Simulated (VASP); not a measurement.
A run of VASP 6.6.1 is set up as follows.

INCAR

```
  ALGO = Normal
  EDIFF = 1E-6
  ENCUT = 520
  GGA = RE
  ISIF = 2
  ISMEAR = -1
  LASPH = True
  LCHARG = False
  LREAL = False
  LWAVE = False
  NBANDS = 34
  NELM = 80
  PREC = Accurate
  SIGMA = 0.1
```

The input KPOINTS:

```
k-points
0
Gamma
  14 14 4
```

File POSCAR:

```
In
1.0
    3.4325988066      0.0000000000      0.0000000000
   -1.7162994033      2.9727177675      0.0000000000
    0.0000000000      0.0000000000     11.1493578123
In
4
Direct
    0.0000000000      0.0000000000      0.0000000000
    0.0000000000      0.0000000000      0.5000000000
    0.3333333333      0.6666666667      0.2500000000
    0.6666666667      0.3333333333      0.7500000000
```

Potentials or basis: VASP PAW PBE potentials, release 64 (In_d).

Run with:

```console
$ cat potpaw_PBE.64/In_d/POTCAR > POTCAR
$ mpirun -np 1 vasp_std > vasp.out
```

**Question.** Estimate the pressure.

**Answer.** 0.0 GPa.

**Question.** Estimate the band gap on the k mesh.

**Answer.** Zero (bands 26 and 27 overlap by 4.53 eV).

Stress tensor (GPa, compression positive):
```
-0.11  0.00  0.00
 0.00 -0.11  0.00
 0.00  0.00  0.31
```

Caveat: the PAW data sets were made with another functional, which shifts forces and pressure a little; spin-orbit coupling is left out, which moves the levels of the heavy elements.

The revPBE single point behind this (4 atoms in its input) took 3.3 min of wall time on one MPI rank of AMD EPYC 7R13 (Zen 3). The host was shared with other jobs, which can slow a run.
